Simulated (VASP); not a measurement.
# PaSb in VASP: a series of runs, part 2 of 2

VASP 6.6.1.

**4. Single point, PBE+U, collinear spin**

This run uses another cell than the first one, of 33.52 Å³/atom.

INCAR reads:

```
PREC = Accurate ; ENCUT = 520
EDIFF = 1E-6 ; ISMEAR = 0
SIGMA = 0.05 ; LREAL = False
LASPH = True ; NELM = 150
ALGO = Normal ; ISIF = 2
LWAVE = False ; LCHARG = False
ISPIN = 2 ; MAGMOM = 2 0
LORBIT = 11 ; LMAXMIX = 6
LDAU = True ; LDAUTYPE = 2
LDAUL = 3 -1 ; LDAUU = 3 0
LDAUJ = 0 0 ; LDAUPRINT = 1
GGA = PE ; NBANDS = 20
```

KPOINTS reads:

```
regular mesh
0
Gamma
  6 6 4
```

POSCAR reads:

```
PaSb
1.0
    4.2963926191      0.0000000000      0.0000000000
   -2.1481963095      3.7207851528      0.0000000000
    0.0000000000      0.0000000000      4.1930663352
Pa Sb
1 1
Direct
    0.0000000000      0.0000000000      0.0000000000
    0.6666666667      0.3333333333      0.5000000000
```

Potentials or basis: VASP PAW PBE potentials, release 64 (Pa, Sb).

On the command line:

```bash
$ cat potpaw_PBE.64/Pa/POTCAR potpaw_PBE.64/Sb/POTCAR > POTCAR
$ mpirun -np 1 vasp_std > vasp.out
```

OUTCAR:

```text
PREC = Accurate
   ENCUT = 520
   EDIFF = 1E-6
   ISMEAR = 0
   LREAL = False
   LASPH = True
   NELM = 150
   ISIF = 2
   ISPIN = 2
   LORBIT = 11
   GGA = PE

 ion  position               nearest neighbor table
   1  0.000  0.000  0.000-   2 3.25   2 3.25   2 3.25   2 3.25   2 3.25   2 3.25
   2  0.667  0.333  0.500-   1 3.25   1 3.25   1 3.25   1 3.25   1 3.25   1 3.25

  LATTYP: Found a hexagonal cell.
 ALAT       =     4.2963926191
 C/A-ratio  =     0.9759504559

  Lattice vectors:

 A1 = (   4.2963926191,   0.0000000000,   0.0000000000)
 A2 = (  -2.1481963095,   3.7207851528,   0.0000000000)
 A3 = (   0.0000000000,   0.0000000000,   4.1930663352)

Analysis of symmetry for initial positions (statically):
=====================================================================
 Subroutine PRICEL returns:
 Original cell was already a primitive cell.

 Routine SETGRP: Setting up the symmetry group for a
 hexagonal supercell.

 Subroutine GETGRP returns: Found 12 space group operations
 (whereof 12 operations were pure point group operations)
 out of a pool of 24 trial point group operations.

The static configuration has the point symmetry D_3h.

Analysis of symmetry for dynamics (positions and initial velocities):
=====================================================================
 Subroutine PRICEL returns:
 Original cell was already a primitive cell.

 Routine SETGRP: Setting up the symmetry group for a
 hexagonal supercell.

 Subroutine GETGRP returns: Found 12 space group operations
 (whereof 12 operations were pure point group operations)
 out of a pool of 24 trial point group operations.

The dynamic configuration has the point symmetry D_3h.

Analysis of structural, dynamic, and magnetic symmetry:
=====================================================================
 Subroutine PRICEL returns:
 Original cell was already a primitive cell.

 Routine SETGRP: Setting up the symmetry group for a
 hexagonal supercell.

 Subroutine GETGRP returns: Found 12 space group operations
 (whereof 12 operations were pure point group operations)
 out of a pool of 24 trial point group operations.

The overall configuration has the point symmetry D_3h.
[... 168 lines left out ...]
  o =  0.0451  v =  0.0000  0.0000  0.0000  0.0000  0.0000  0.0000  0.0000  0.0000  0.9936  0.0000  0.0000 -0.0000 -0.1126 -0.0000      0.0000  0.0000  0.0000  0.0000  0.0000  0.0000  0.0000  0.0000  0.0000  0.0000  0.0000  0.0000  0.0000  0.0000
  o =  0.0467  v =  0.0000  0.0000  0.0000  0.0000  0.0000  0.0000 -1.0000  0.0000  0.0000  0.0000  0.0000  0.0000  0.0000  0.0000      0.0000  0.0000  0.0000  0.0000  0.0000  0.0000  0.0000  0.0000  0.0000  0.0000  0.0000  0.0000  0.0000  0.0000
  o =  0.0486  v =  0.0000 -0.0577  0.0000 -0.0000 -0.0000  0.9983 -0.0000  0.0000  0.0000  0.0000  0.0000  0.0000  0.0000  0.0000      0.0000  0.0000  0.0000  0.0000  0.0000  0.0000  0.0000  0.0000  0.0000  0.0000  0.0000  0.0000  0.0000  0.0000
  o =  0.0486  v =  0.0000 -0.9983  0.0000 -0.0000 -0.0000 -0.0577 -0.0000  0.0000  0.0000  0.0000  0.0000  0.0000  0.0000  0.0000      0.0000  0.0000  0.0000  0.0000  0.0000  0.0000  0.0000  0.0000  0.0000  0.0000  0.0000  0.0000  0.0000  0.0000
  o =  0.0537  v =  0.0000  0.0000  0.0000  0.0000  0.0000  0.0000  0.0000 -0.0000 -0.0000  0.5094 -0.0000 -0.8606  0.0000  0.0000      0.0000  0.0000  0.0000  0.0000  0.0000  0.0000  0.0000  0.0000  0.0000  0.0000  0.0000  0.0000  0.0000  0.0000
  o =  0.0537  v =  0.0000  0.0000  0.0000  0.0000  0.0000  0.0000  0.0000 -0.0000  0.0000 -0.8606  0.0000 -0.5094 -0.0000 -0.0000      0.0000  0.0000  0.0000  0.0000  0.0000  0.0000  0.0000  0.0000  0.0000  0.0000  0.0000  0.0000  0.0000  0.0000
  o =  0.0561  v =  0.0000  0.0000  0.0000  0.0000  0.0000  0.0000  0.0000 -0.0000 -0.0000  0.0000  1.0000  0.0000  0.0000 -0.0000      0.0000  0.0000  0.0000  0.0000  0.0000  0.0000  0.0000  0.0000  0.0000  0.0000  0.0000  0.0000  0.0000  0.0000
  o =  0.0726  v = -1.0000 -0.0000  0.0000 -0.0000 -0.0000  0.0000 -0.0000  0.0000  0.0000  0.0000  0.0000  0.0000  0.0000  0.0000      0.0000  0.0000  0.0000  0.0000  0.0000  0.0000  0.0000  0.0000  0.0000  0.0000  0.0000  0.0000  0.0000  0.0000
  o =  0.0789  v =  0.0000  0.0000  0.5094 -0.0000 -0.8606 -0.0000  0.0000  0.0000  0.0000  0.0000  0.0000  0.0000  0.0000  0.0000      0.0000  0.0000  0.0000  0.0000  0.0000  0.0000  0.0000  0.0000  0.0000  0.0000  0.0000  0.0000  0.0000  0.0000
  o =  0.0789  v =  0.0000 -0.0000 -0.8606  0.0000 -0.5094  0.0000 -0.0000  0.0000  0.0000  0.0000  0.0000  0.0000  0.0000  0.0000      0.0000  0.0000  0.0000  0.0000  0.0000  0.0000  0.0000  0.0000  0.0000  0.0000  0.0000  0.0000  0.0000  0.0000
  o =  0.1017  v =  0.0000  0.0000  0.0000  0.0000  0.0000  0.0000  0.0000 -1.0000  0.0000 -0.0000 -0.0000  0.0000  0.0000 -0.0000      0.0000  0.0000  0.0000  0.0000  0.0000  0.0000  0.0000  0.0000  0.0000  0.0000  0.0000  0.0000  0.0000  0.0000
  o =  0.1233  v =  0.0000  0.0000 -0.0000 -1.0000 -0.0000 -0.0000 -0.0000  0.0000  0.0000  0.0000  0.0000  0.0000  0.0000  0.0000      0.0000  0.0000  0.0000  0.0000  0.0000  0.0000  0.0000  0.0000  0.0000  0.0000  0.0000  0.0000  0.0000  0.0000

 number of electron      18.0000000 magnetization       0.0684335

 Free energy of the ion-electron system (eV)
  ---------------------------------------------------
  ext. energy  EPLUGINS =         0.00000000
  ---------------------------------------------------
  free energy    TOTEN  =       -12.34721259 eV

  energy without entropy =      -12.34206500  energy(sigma->0) =      -12.34463879

 E-fermi :   7.7339     XC(G=0):  -9.9604

 val. band max:        7.7315235144   @ k =   0.3333   0.0000   0.0000
 cond. band min:       7.7394736183   @ k =   0.3333   0.3333   0.0000
 fundamental gap:      0.0079501039
 Fermi energy:         7.7338839266

 spin component 1

 k-point     1 :       0.0000    0.0000    0.0000
  band No.  band energies     occupation
      1     -36.1134      1.00000
      2     -12.0859      1.00000
      3     -12.0724      1.00000
      4     -12.0724      1.00000
      5      -2.2777      1.00000
      6       6.2143      1.00000
[... 459 lines left out ...]
      6       4.1313      1.00000
[... 12 lines left out ...]
     19      11.5983      0.00000
     20      12.8611      0.00000
 Fermi energy:         7.7338839266

 spin component 2

 k-point     1 :       0.0000    0.0000    0.0000
  band No.  band energies     occupation
      1     -36.0511      1.00000
      2     -12.0565      1.00000
      3     -12.0565      1.00000
      4     -12.0023      1.00000
      5      -2.2801      1.00000
      6       6.2055      1.00000
[... 472 lines left out ...]
     19      11.6739      0.00000
     20      12.8452      0.00000

------------------------ aborting loop because EDIFF is reached ----------------------------------------

  FORCE on cell =-STRESS in cart. coord.  units (eV):
  Direction    XX          YY          ZZ          XY          YZ          ZX
  --------------------------------------------------------------------------------------
  -------------------------------------------------------------------------------------
  Total       -4.0847307     -4.0847307     -3.6691795     -0.0000000     -0.0000000     -0.0000000
  in kB      -97.6345941    -97.6345941    -87.7019514     -0.0000000     -0.0000000     -0.0000000
  external PRESSURE =     -94.3237132 kB  Pullay stress =       0.0000000 kB

 VOLUME and BASIS-vectors are now :
 -----------------------------------------------------------------------------
  energy-cutoff  :      520.00
  volume of cell :       67.03
      direct lattice vectors                 reciprocal lattice vectors
     4.296392619  0.000000000  0.000000000     0.232753402  0.134380240  0.000000000
    -2.148196309  3.720785153  0.000000000     0.000000000  0.268760479  0.000000000
     0.000000000  0.000000000  4.193066335     0.000000000  0.000000000  0.238488953

 POSITION                                       TOTAL-FORCE (eV/Angst)
 -----------------------------------------------------------------------------------
      0.00000      0.00000      0.00000        -0.000000      0.000000      0.000000
      2.14820      1.24026      2.09653         0.000000      0.000000      0.000000
 -----------------------------------------------------------------------------------
    total drift:                               -0.000000      0.000000     -0.000000

  FREE ENERGIE OF THE ION-ELECTRON SYSTEM (eV)
  ---------------------------------------------------
  free  energy   TOTEN  =       -12.3472125896 eV

  energy  without entropy=      -12.3420649970  energy(sigma->0) =      -12.34463879

 total charge

# of ion       s       p       d       f       tot
--------------------------------------------------
    1        2.154   5.872   1.283   0.888  10.196
    2        1.114   1.342   0.027   0.000   2.483
--------------------------------------------------
tot          3.268   7.214   1.311   0.888  12.680

 magnetization (x)

# of ion       s       p       d       f       tot
--------------------------------------------------
    1        0.002  -0.000  -0.009   0.103   0.095
    2       -0.001  -0.006   0.000   0.000  -0.006
--------------------------------------------------
tot          0.001  -0.007  -0.008   0.103   0.089
```

stdout:

```text
POSCAR found type information on POSCAR PaSb
 POSCAR found :  2 types and       2 ions
 scaLAPACK will be used
 LDA part: xc-table for (Slater+PW92), standard interpolation
 POSCAR, INCAR and KPOINTS ok, starting setup
 FFT: planning ... GRIDC
 FFT: planning ... GRID_SOFT
 FFT: planning ... GRID
 WAVECAR not read
 entering main loop
```

Run time: 2.6 min. Hardware: 1 thread of Intel Xeon 6975P-C (Granite Rapids), shared host; peak memory 0.23 GiB.

Results:

| Quantity | Value |
| --- | --- |
| Free energy | -12.3472 eV |
| Pressure | -9.4 GPa |
| Net moment | 0.07 μB per cell |
| Site moments | Pa +0.10; Sb -0.01 μB |
| Valence electrons inside the program's atomic spheres | Pa 10.20; Sb 2.48 |

Eigenvalues of the final occupation matrices:
```csv
site,spin,trace,eigenvalues
site 1 f,1,0.50,0.05 0.05 0.05 0.07 0.08 0.08 0.12
site 1 f,2,0.40,0.04 0.05 0.05 0.05 0.05 0.06 0.10
```

Caveat: the k points lie up to 0.37 Å⁻¹ apart; spin-orbit coupling is left out, which moves the levels of the heavy elements; the U is typed as a test and isn't derived for this compound.

**5. Single point, PBE+U, collinear spin (31.44 Å³/atom)**

This run uses another cell than the first one, of 31.44 Å³/atom.

INCAR reads:

```
PREC     = Accurate       # precision mode
ENCUT    = 520            # plane-wave cutoff, eV
EDIFF    = 1E-6           # SCF threshold, eV
ISMEAR   = 0              # smearing method
SIGMA    = 0.05           # smearing width, eV
LREAL    = F              # projectors in reciprocal space
LASPH    = T              # aspherical terms in the spheres
NELM     = 150            # most SCF steps
ALGO     = Normal         # electronic algorithm
ISIF     = 2              # what is computed and relaxed
LWAVE    = F              # write WAVECAR
LCHARG   = F              # write CHGCAR
ISPIN    = 2              # spin polarisation
MAGMOM   = 1.32 -0.03     # initial moments
LORBIT   = 11             # projections on sites
LMAXMIX  = 6              # l up to which the mixer works
LDAU     = T              # DFT+U
LDAUTYPE = 2            
LDAUL    = 3 -1           # shell
LDAUU    = 3 0            # U, eV
LDAUJ    = 0 0          
LDAUPRINT= 1            
GGA      = PE             # functional
NBANDS   = 20             # bands
```

KPOINTS reads:

```
Automatic mesh
0
Gamma
  8 8 8
```

POSCAR reads:

```
PaSb
1.0
    4.2394000197      0.0000000016     -0.0000187922
   -2.1197000112      3.5654618084      0.0000093932
    0.0000184389      0.0000000033      4.1597042906
Pa Sb
1 1
Direct
    0.0028188008      0.0056376016      0.0000000000
    0.6638478659      0.3276957317      0.5000000000
```

On the command line:

```bash
$ cat potpaw_PBE.64/Pa/POTCAR potpaw_PBE.64/Sb/POTCAR > POTCAR
$ mpirun -np 1 vasp_std > vasp.out
```

Run time: 8.8 min. Hardware: 1 thread of Intel Xeon 6975P-C (Granite Rapids), shared host; peak memory 0.41 GiB.

The run converged. Its results:

```
Free energy                                           : -12.5585 eV
Pressure                                              : -6.1 GPa
Largest force                                         : 0.033 eV/Å
Band gap on the k mesh                                : zero (filled and empty bands overlap)
Net moment                                            : -0.02 μB per cell
Valence electrons inside the program's atomic spheres : Pa 10.27; Sb 2.52
```

Forces on the atoms (eV/Å):
```
Pa   0.000 -0.033  0.000
Sb   0.000  0.033  0.000
```

Stress tensor (GPa, compression positive):
```
-6.99  0.00  0.00
 0.00 -6.34  0.00
 0.00  0.00 -5.10
```

Levels at points of the mesh, in eV from the Fermi level:
Spin up:
| k point | band 5 | band 6 | band 7 | band 8 | band 9 | band 10 | band 11 | band 12 | band 13 | band 14 |
| --- | --- | --- | --- | --- | --- | --- | --- | --- | --- | --- |
| (0.00, 0.00, 0.00) | -10.26 | -1.61 | -1.60 | -1.42 | -0.84 | -0.15 | 0.36 | 0.49 | 0.49 | 0.50 |
| (0.50, 0.00, 0.00) | -8.78 | -4.31 | -2.17 | -1.22 | -0.96 | 0.31 | 0.35 | 0.54 | 0.59 | 0.67 |
| (0.00, 0.50, 0.00) | -8.77 | -4.20 | -2.11 | -1.18 | -1.09 | 0.09 | 0.41 | 0.52 | 0.69 | 0.71 |
| (0.00, 0.00, 0.50) | -8.60 | -5.08 | -1.38 | -1.18 | -0.01 | 0.34 | 0.35 | 0.59 | 0.69 | 0.70 |
| (0.50, 0.00, 0.50) | -8.93 | -3.45 | -2.73 | -2.19 | 0.20 | 0.35 | 0.39 | 0.53 | 0.67 | 0.78 |
| (0.00, 0.50, 0.50) | -8.84 | -3.52 | -2.85 | -2.45 | 0.13 | 0.36 | 0.42 | 0.66 | 0.72 | 0.80 |
Spin down:
```tsv
k point	band 7	band 8	band 9	band 10	band 11	band 12
(0.00, 0.00, 0.00)	-1.61	-1.42	-0.85	-0.08	0.21	0.48
(0.50, 0.00, 0.00)	-2.18	-1.24	-0.94	0.10	0.40	0.52
(0.00, 0.50, 0.00)	-2.10	-1.18	-1.15	0.25	0.35	0.53
(0.00, 0.00, 0.50)	-1.40	-1.17	0.06	0.34	0.34	0.54
(0.50, 0.00, 0.50)	-2.74	-2.18	0.10	0.34	0.43	0.52
(0.00, 0.50, 0.50)	-2.84	-2.47	0.31	0.33	0.36	0.61
```

Eigenvalues of the final occupation matrices:
```csv
site,spin,trace,eigenvalues
site 1 f,1,0.43,0.04 0.04 0.05 0.05 0.05 0.07 0.13
site 1 f,2,0.44,0.04 0.04 0.05 0.05 0.05 0.08 0.13
```

Caveat: the cell stands under tension; spin-orbit coupling is left out, which moves the levels of the heavy elements; the U is typed as a test and isn't derived for this compound.

**6. The runs side by side**

```csv
cell,k mesh,gap on the mesh (eV),pressure (GPa),moment (μB),largest force (eV/Å)
"a = 4.453, b = 4.453, c = 4.345 Å, angles 90.0, 90.0, 120.0°, 2 atoms, atomic positions A",6 × 6 × 4,none,-7.7,1.86,-
"a = 4.241, b = 4.190, c = 4.179 Å, angles 90.0, 90.0, 120.5°, 2 atoms, atomic positions B",6 × 6 × 4,none,-6.1,0.76,0.03
"a = 4.296, b = 4.296, c = 4.193 Å, angles 90.0, 90.0, 120.0°, 2 atoms, atomic positions A",6 × 6 × 4,none,-9.4,0.07,-
"a = 4.239, b = 4.148, c = 4.160 Å, angles 90.0, 90.0, 120.7°, 2 atoms, atomic positions C",8 × 8 × 8,none,-6.1,0.02,0.03
```

Alike in all rows: task single point; level PBE+U; potentials or basis VASP PAW PBE potentials, release 64 (Pa, Sb); spin collinear; Pa f U = 3.0 eV; cutoff (eV) 520; smearing gaussian 0.05 eV.

Caveats: some runs use coarse meshes; spin-orbit coupling is left out, which moves the levels of the heavy elements; the U is typed as a test and isn't derived for this compound; the cell stands under tension (at least some runs).

Absolute energies hang on the potentials; compare differences alone.
